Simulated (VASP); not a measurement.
Wanted: the native input for a VASP 6.6.1 run.

* Task: relaxation of shape and atoms at fixed volume
* Functional: PBEsol
* Potentials or basis: VASP PAW PBE potentials, release 64 (H, Br)
* Cutoff: 500 eV
* k mesh: 6 × 6 × 4
* Occupations: gaussian, width 0.02 eV
* Spin: no spin polarisation
* Dipole correction: no
* Further INCAR settings: ALGO = Normal; EDIFF = 1e-07; IBRION = 2; EDIFFG = -0.01; NSW = 50; ISIF = 4

The structure of HBr lies in POSCAR:

```
HBr
1.0
    3.2063430858     -2.6019509470      0.0000000000
    3.2063430858      2.6019509470      0.0000000000
    0.0000000000      0.0000000000      5.1253077520
H Br
2 2
Direct
    0.9602090287      0.0397909713      0.8074085450
    0.0397909713      0.9602090287      0.3074085450
    0.7604025184      0.2395974816      0.0135914550
    0.2395974816      0.7604025184      0.5135914550
```

One way to write it, as run:

INCAR

```
ALGO = Normal
EDIFF = 1E-7
EDIFFG = -0.01
ENCUT = 500
GGA = PS
GGA_COMPAT = F
IBRION = 2
ISIF = 4
ISMEAR = 0
LASPH = T
LCHARG = F
LREAL = F
LWAVE = F
NELM = 120
NELMIN = 4
NSW = 50
PREC = Accurate
SIGMA = 0.02
```

KPOINTS

```
k-points
0
Gamma
  6 6 4
```

Potentials or basis: VASP PAW PBE potentials, release 64 (H, Br).

Command:

```console
$ cat potpaw_PBE.64/H/POTCAR potpaw_PBE.64/Br/POTCAR > POTCAR
$ mpirun -np 1 vasp_std > vasp.out
```

It gave:

- Energy gained by relaxing: 1.8 meV/atom
- Ionic steps: 3
- Pressure after relaxing: 0.2 GPa
- Largest force after relaxing: 0.006 eV/Å
- Band gap on the k mesh: 4.71 eV

Caveat: this functional lacks dispersion, which holds the molecules together, so the pressure and a relaxed volume are unreliable; the PAW data sets were made with another functional, which shifts forces and pressure a little.

Run time: 58 s on 1 thread of Intel Xeon 8481C (shared host), peak memory 0.2 GiB.
